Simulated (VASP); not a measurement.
## Ru: single point with RPBE

Ru:

```
CELL_PARAMETERS angstrom
0.00000 2.72723 2.72723
2.72723 0.00000 2.72723
2.72723 2.72723 0.00000
ATOMIC_POSITIONS crystal
Ru 0.87500 0.87500 0.87500
Ru 0.12500 0.12500 0.12500
```

This isn't the form of Ru at room conditions, which is hcp.

```json
{
 "Program": "VASP 6.6.1",
 "Task": "single point",
 "Functional": "RPBE",
 "Potentials or basis": "VASP PAW PBE potentials, release 64 (Ru_pv)",
 "Cutoff": "500 eV",
 "k mesh": "14 × 14 × 14",
 "Occupations": "tetrahedron",
 "Spin": "no spin polarisation"
}
```

| Item | Value |
| --- | --- |
| Pressure | 3.1 GPa |
| Band gap on the k mesh | zero (bands 14 and 15 overlap by 0.92 eV) |

Levels at points of the mesh, in eV from the Fermi level:
| k point | band 12 | band 13 | band 14 | band 15 | band 16 | band 17 |
| --- | --- | --- | --- | --- | --- | --- |
| (0.00, 0.00, 0.00) | -3.16 | -0.43 | -0.43 | -0.43 | 1.86 | 1.86 |
| (0.50, 0.00, 0.00) | -3.13 | -0.32 | 0.24 | 0.24 | 1.42 | 1.42 |
| (0.50, 0.50, 0.00) | -1.34 | -1.23 | -1.23 | 1.71 | 1.71 | 3.40 |

It took 50 s on 1 thread of Intel Xeon 8481C, with other jobs on the host, peak memory 0.2 GiB.

Caveat: the cell stands under pressure; the PAW data sets were made with another functional, which shifts forces and pressure a little; tetrahedron occupations give inexact forces and stress in metals.
